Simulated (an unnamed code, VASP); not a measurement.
# Two plane-wave programs on Ga2S

File INCAR:

```
  ALGO = Normal
  EDIFF = 1E-7
  ENCUT = 520
  GGA = PE
  ISIF = 2
  ISMEAR = 0
  LASPH = T
  LCHARG = F
  LREAL = F
  LWAVE = F
  NBANDS = 41
  NELM = 60
  PREC = Accurate
  SIGMA = 0.2
```

The input KPOINTS:

```
k-points
0
Gamma
  6 4 4
```

File POSCAR:

```
Ga2S
1.0
   -3.2450853703      1.8737388479     -0.0068621815
    0.0104962183      0.0000000000     -4.9550990201
   -3.2450853703     -5.6212165436     -0.0068621815
Ga S
4 2
Direct
    0.4999926687      0.3126421356      0.8333308896
    0.9999926687      0.3126421356      0.3333308896
    0.0000073313      0.6873578644      0.6666691104
    0.5000073313      0.6873578644      0.1666691104
    1.0000000000      1.0000000000      1.0000000000
    0.5000000000      0.0000000000      0.5000000000
```

Input for the unnamed code:

```yaml
crystal:
  lattice:
    - [-3.2450853703, 1.8737388479, -0.0068621815]
    - [0.0104962183, 0.0, -4.9550990201]
    - [-3.2450853703, -5.6212165436, -0.0068621815]
  atoms:
    - { symbol: Ga, position: [0.4999926687, 0.3126421356, 0.8333308896] }
    - { symbol: Ga, position: [0.9999926687, 0.3126421356, 0.3333308896] }
    - { symbol: Ga, position: [7.3313e-06, 0.6873578644, 0.6666691104] }
    - { symbol: Ga, position: [0.5000073313, 0.6873578644, 0.1666691104] }
    - { symbol: S, position: [1.0, 1.0, 1.0] }
    - { symbol: S, position: [0.5, 0.0, 0.5] }
basis:
  ecutwfc: 420
kpoints:
  mp_grid: { grid: [6, 4, 4] }
hamiltonian:
  xc: pbe
scf:
  occupations: { method: gaussian, width: 0.2 }
  lower_state_search: "off"
output:
  forces: true
  stress: true
  eigenvalues: true
```

Alike in both runs: task single point; functional PBE; k mesh 6 × 4 × 4; occupations gaussian, width 0.2 eV; no spin polarisation.

|  | VASP | unnamed code |
| --- | --- | --- |
| version | VASP 6.6.1 | unnamed code |
| potentials or method | VASP PAW PBE potentials, release 64 (Ga_d, S) | scalar-relativistic, plane waves, PAW |
| plane-wave cutoff (eV) | 520 | 420 |
| valence electrons in the cell | 64 | 64 |

The unnamed code gave:

```
gap on the k mesh at the Fermi level (eV)                     : none
pressure (GPa)                                                : 0.0
traceless stress, the component that is largest in VASP (GPa) : -0.23
rms of the force components (eV/Å)                            : 0.012
```

Problem. Which values does VASP return?

Solution. gap on the k mesh at the Fermi level (eV): none; pressure (GPa): 0.1; traceless stress, the component that is largest in VASP (GPa): -0.23; rms of the force components (eV/Å): 0.011.

Atom by atom the forces differ by 0.003 eV/Å (rms over components). A gap of «none» marks a metal or a gap that the smearing closes. The functional is the same, so the differences come from potentials, cutoffs and numerics.

Time and hardware:

- unnamed code: 7.1 s of wall time on 1 thread of an Intel Xeon 6975P-C (Granite Rapids), started by `dft run input.yaml --threads 1 --pin off --max-ram 2560MiB --backend cpu --events-out ev --progress --plain --runs-dir out`.

Each run was timed once on a shared host, so it is rough. A time includes anything else that the run computed. The unnamed code was a development build. These times show the scale of the cost.
